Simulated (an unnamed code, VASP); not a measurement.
## One calculation of WS2, two programs

```
W S
1.0
     3.16995    0.00000    0.00000
    -1.58497    2.74525    0.00000
     0.00000    0.00000   12.49107
W S
2 4
Direct
  0.33333 0.66667 0.25000
  0.66667 0.33333 0.75000
  0.66667 0.33333 0.37511
  0.66667 0.33333 0.12489
  0.33333 0.66667 0.87511
  0.33333 0.66667 0.62489
```

Alike in both runs: task single point; functional r2SCAN; k mesh 12 × 12 × 2; occupations fermi-dirac, width 0.02 eV; non-collinear spin, spin-orbit coupling.

|  | VASP | unnamed code |
| --- | --- | --- |
| version | VASP 6.6.1 | unnamed code |
| potentials or method | VASP PAW PBE potentials, release 64 (W_sv, S) | plane waves, PAW |
| plane-wave cutoff (eV) | 550 | 500 |
| valence electrons in the cell | 52 | 52 |

VASP gave:

- pressure (GPa): 1.7
- traceless stress, the component that is largest in VASP (GPa): -0.23
- rms of the force components (eV/Å): 0.002

Q: Estimate the unnamed code's values.

A: Pressure (GPa): 1.2; traceless stress, the component that is largest in VASP (GPa): -0.10; rms of the force components (eV/Å): 0.027.

VASP's potentials were made for PBE, not for r2SCAN. Atom by atom the forces differ by 0.025 eV/Å (rms over components). With one functional, cell and mesh, what is left measures potentials, basis and numerics.

Run times:

|  | VASP | unnamed code |
| --- | --- | --- |
| wall time | not given | 11 s |
| run on | 4 cores (one MPI rank each) | 2 threads |
| processor | Intel Xeon 6975P-C (Granite Rapids) | AMD EPYC 7R13 (Zen 3) |
| GPUs | none | 1 NVIDIA H100 GPU |
| launch command | `mpirun -np 4 vasp_ncl > vasp.out` | not recorded |

Each time is that of a single run on a host shared with other jobs, which can slow it. A run may also have computed things that aren't shown. The unnamed code was a development build.
